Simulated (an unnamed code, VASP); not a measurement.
## One calculation of LaHfO, two programs

```
La Hf O
1.0
    -2.03159    2.64427    3.54271
     2.03159   -2.64427    3.54271
     2.03159    2.64427   -3.54271
La Hf O
1 1 1
Direct
  0.50000 0.00000 0.50000
  0.00000 0.50000 0.50000
  0.00000 0.00000 0.00000
```

Alike in both runs: functional PBE; k mesh 6 × 6 × 6; occupations gaussian, width 0.2 eV; no spin polarisation.

The unnamed code relaxed the structure, and its values are those at the end. VASP's run is a single point on that final structure, the one shown.

```csv
,VASP,unnamed code
version,VASP 6.6.1,unnamed code
potentials or method,"VASP PAW PBE potentials, release 64 (La, Hf_pv, O)","scalar-relativistic, plane waves, PAW"
plane-wave cutoff (eV),600,420
valence electrons in the cell,27,43
```

|  | VASP | unnamed code | unnamed code less VASP |
| --- | --- | --- | --- |
| gap on the k mesh at the Fermi level (eV) | none | none | - |
| pressure (GPa) | -0.4 | 0.1 | +0.54 |

A gap of «none» marks a metal or a gap that the smearing closes. VASP's potentials hold 27 valence electrons a cell and the unnamed code's 43, so a difference there can come from the potentials and not from the codes.

Neither program's run includes spin-orbit coupling.

Cost of the runs:

- unnamed code: 37 s of wall time on 1 thread of an Intel Xeon Platinum 8259CL (Skylake/Cascade Lake), started by `dft run input.yaml --threads 1 --pin off --max-ram 2560MiB --backend cpu --events-out ev --progress --plain --runs-dir out`.

Each run was timed once on a shared host, so it is rough. The unnamed code's time covers its whole relaxation, of 6 steps. The unnamed code was a development build. These times show the scale of the cost.
